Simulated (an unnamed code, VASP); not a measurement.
## CsCdCl3 in VASP and in the unnamed code

```
CELL_PARAMETERS angstrom
5.11217 0.00000 0.00000
0.00000 5.11217 0.00000
0.00000 0.00000 4.80544
ATOMIC_POSITIONS crystal
Cs 0.00000 0.00000 0.00000
Cd 0.50000 0.50000 0.50000
Cl 0.00000 0.50000 0.50000
Cl 0.50000 0.00000 0.50000
Cl 0.50000 0.50000 0.00000
```

Change from the starting cell: strain along c alone, the other axes held, atoms relaxed: -6.0 %.

Alike in both runs: task single point; functional LDA; k mesh 6 × 6 × 6; occupations gaussian, width 0.02 eV; no spin polarisation.

|  | VASP | unnamed code |
| --- | --- | --- |
| version | VASP 6.6.1 | unnamed code |
| potentials or method | VASP PAW LDA potentials, release 64 (Cs_sv, Cd, Cl) | scalar-relativistic, plane waves, PAW |
| plane-wave cutoff (eV) | 520 | 420 |
| valence electrons in the cell | 42 | 50 |

VASP gave:

| Item | Value |
| --- | --- |
| gap on the k mesh at the Fermi level (eV) | 1.56 |
| least direct gap on the mesh (eV) | 2.63 |
| pressure (GPa) | 3.8 |
| traceless stress, the component that is largest in VASP (GPa) | 3.22 |

Q: Which values does the unnamed code return?

A: gap on the k mesh at the Fermi level (eV): 1.53; least direct gap on the mesh (eV): 2.61; pressure (GPa): 3.4; traceless stress, the component that is largest in VASP (GPa): 3.06.

LDA's correlation is that of Perdew and Zunger in VASP and of Perdew and Wang (1992) in the unnamed code. VASP's potentials hold 42 valence electrons a cell and the unnamed code's 50, so a difference there can come from the potentials and not from the codes.

Spin-orbit coupling is off throughout.

Run times:

- unnamed code: 6.8 s of wall time on 1 thread of an Arm Neoverse V2, started by `dft run input.yaml --threads 1 --pin off --max-ram 2560MiB --backend cpu --events-out ev --progress --plain --runs-dir out`.

Each time is that of a single run on a shared host, so it is rough. A run may also have computed things that aren't shown. The unnamed code was a development build.
